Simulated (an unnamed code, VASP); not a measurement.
SnTe in VASP and in the unnamed code

```
Te Sn
1.0
     0.00000    3.15085    3.15085
     3.15085    0.00000    3.15085
     3.15085    3.15085    0.00000
Te Sn
1 1
Direct
  0.50000 0.50000 0.50000
  0.00000 0.00000 0.00000
```

Alike in both runs: task single point; functional HSE06; k mesh 6 × 6 × 6; occupations fermi-dirac, width 0.05 eV; no spin polarisation.

|  | VASP | unnamed code |
| --- | --- | --- |
| version | VASP 6.6.1 | unnamed code |
| potentials or method | VASP PAW PBE potentials, release 64 (Te, Sn_d), cutoff 520 eV | all-electron PAW datasets made for the crystal |

|  | VASP | unnamed code | unnamed code less VASP |
| --- | --- | --- | --- |
| gap on the k mesh at the Fermi level (eV) | 0.06 | 0.11 | +0.057 |
| least direct gap on the mesh (eV) | 0.06 | 0.11 | +0.057 |
| pressure (GPa) | 1.1 | 1.3 | +0.27 |

The unnamed code ran all-electron here, and VASP with PAW potentials.

Neither program's run includes spin-orbit coupling.

How long it took:

|  | VASP | unnamed code |
| --- | --- | --- |
| wall time | not given | 121 s |
| run on | 2 cores (one MPI rank each) | 2 threads |
| processor | Intel Xeon Platinum 8488C (Sapphire Rapids) | Arm Neoverse V2 |
| launch command | `mpirun -np 2 vasp_std > vasp.out` | `dft run input.yaml --threads 2 --pin off --max-ram 8192MiB --backend cpu --events-out ev --progress --plain --runs-dir out` |

Each run was timed once on a host shared with other jobs, which can slow it. A run may also have computed things that aren't shown. The unnamed code was a development build. These times show the scale of the cost.
